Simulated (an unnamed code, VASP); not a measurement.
**One calculation of TiSi, two programs**

```
Ti Si
1.0
     0.00000    2.37329    2.37329
     2.37329    0.00000    2.37329
     2.37329    2.37329    0.00000
Ti Si
1 1
Direct
  0.00000 0.00000 0.00000
  0.50000 0.50000 0.50000
```

Alike in both runs: task relaxation of cell and atoms; functional r2SCAN; k mesh 8 × 8 × 8; occupations gaussian, width 0.1 eV; no spin polarisation.

```csv
,VASP,unnamed code
version,VASP 6.6.1,unnamed code
potentials or method,"VASP PAW PBE potentials, release 64 (Ti_sv, Si), cutoff 600 eV","scalar-relativistic, plane waves, PAW"
valence electrons in the cell,16,16
```

VASP gave:

```
gap on the k mesh at the Fermi level, each at its own relaxed structure (eV)  : none
relaxed volume (Å³/atom)                                                      : 16.51
relaxed length of the cell vector where the two differ most in proportion (Å) : 3.601
```

Q: Estimate the unnamed code's values.

A: gap on the k mesh at the Fermi level, each at its own relaxed structure (eV): none; relaxed volume (Å³/atom): 16.44; relaxed length of the cell vector where the two differ most in proportion (Å): 3.596.

VASP's potentials were made for PBE, not for r2SCAN. A gap of «none» marks a metal or a gap that the smearing closes.

Noted on VASP's run: the volume moved by over 15 %.

Run times:

|  | VASP | unnamed code |
| --- | --- | --- |
| wall time | not given | 8.8 s |
| run on | 1 core | 1 thread |
| processor | Intel Xeon Platinum 8259CL (Skylake/Cascade Lake) | virtual AMD Turin (Zen 5) |
| launch command | `mpirun -np 1 vasp_std > vasp.out` | `dft run input.yaml --threads 1 --pin off --max-ram 2560MiB --backend cpu --events-out ev --progress --plain --runs-dir out` |

Each run was timed once on a shared host, so it is rough. The unnamed code's time covers its whole relaxation, of 5 steps. The unnamed code was a development build.
